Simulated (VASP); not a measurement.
A run of VASP 6.6.1:

File INCAR:

```
PREC = Accurate
ENCUT = 520
EDIFF = 1E-6
ISMEAR = 0
SIGMA = 0.05
LREAL = F
LASPH = T
NELM = 150
ALGO = Normal
ISIF = 2
LWAVE = F
LCHARG = F
ISPIN = 2
MAGMOM = 5 -5 -5 5 0 0 0 0 0 0
LORBIT = 11
LMAXMIX = 4
GGA = PE
NBANDS = 49
```

The input KPOINTS:

```
regular mesh
0
Gamma
  6 6 6
```

The input POSCAR:

```
Fe2O3
1.0
    2.3865028533      1.3778480648      4.4345385293
   -2.3865028533      1.3778480648      4.4345385293
    0.0000000000     -2.7556961296      4.4345385293
Fe O
4 6
Direct
    0.3454541915      0.3454541915      0.3454541915
    0.1545458085      0.1545458085      0.1545458085
    0.6545458085      0.6545458085      0.6545458085
    0.8454541915      0.8454541915      0.8454541915
    0.5632180992      0.9367819008      0.2500000000
    0.2500000000      0.5632180992      0.9367819008
    0.9367819008      0.2500000000      0.5632180992
    0.4367819008      0.0632180992      0.7500000000
    0.7500000000      0.4367819008      0.0632180992
    0.0632180992      0.7500000000      0.4367819008
```

Potentials or basis: VASP PAW PBE potentials, release 64 (Fe, O).

The run is started by

```bash
$ cat potpaw_PBE.64/Fe/POTCAR potpaw_PBE.64/O/POTCAR > POTCAR
$ mpirun -np 1 vasp_std > vasp.out
```

Hardware: 1 thread of Intel Xeon 8481C, with other jobs on the host.

Task: How long does it take, and how much memory?

Result: It took 21 min on 1 thread of Intel Xeon 8481C (shared host), peak memory 0.41 GiB. Counts: scf iterations 31, k points 32.
